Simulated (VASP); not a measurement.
Set up this calculation in VASP 6.6.1, as the native input.

* Task: single point
* Functional: PBEsol
* Potentials or basis: VASP PAW PBE potentials, release 64 (B, N)
* Cutoff: 600 eV
* k mesh: 9 × 9 × 6
* Occupations: gaussian, width 0.02 eV
* Spin: no spin polarisation
* Dipole correction: no
* Further INCAR settings: ALGO = Normal; EDIFF = 1e-06; NBANDS = 16

The structure of BN lies in POSCAR:

```
BN
1.0
    2.5856764358      0.0000000000      0.0000000000
   -1.2928382179      2.2392614793      0.0000000000
    0.0000000000      0.0000000000      4.2656941373
B N
2 2
Direct
    0.3333333333      0.6666666667     -0.0004270126
    0.6666666667      0.3333333333      0.4995729874
    0.3333333333      0.6666666667      0.3744270126
    0.6666666667      0.3333333333      0.8744270126
```

This cell differs from its parent crystal: strained cell.

The input as run:

INCAR

```
ALGO = Normal
EDIFF = 1E-6
ENCUT = 600
GGA = PS
GGA_COMPAT = False
ISIF = 2
ISMEAR = 0
LASPH = True
LCHARG = False
LREAL = False
LWAVE = False
NBANDS = 16
NELM = 120
PREC = Accurate
SIGMA = 0.02
```

KPOINTS

```
k-points
0
Gamma
  9 9 6
```

Potentials or basis: VASP PAW PBE potentials, release 64 (B, N).

Launch:

```sh
$ cat potpaw_PBE.64/B/POTCAR potpaw_PBE.64/N/POTCAR > POTCAR
$ mpirun -np 1 vasp_std > vasp.out
```

It gave:

The pressure is -17.3 GPa. The largest force is 0.003 eV/Å and the band gap on the k mesh is 5.06 eV (least direct gap 7.96 eV).

Caveat: the cell differs from its parent crystal (strained cell); the cell stands under tension; the PAW data sets were made with another functional, which shifts forces and pressure a little.

Run time: 30 s on 1 thread of Intel Xeon 8259CL (shared host), peak memory 0.16 GiB.
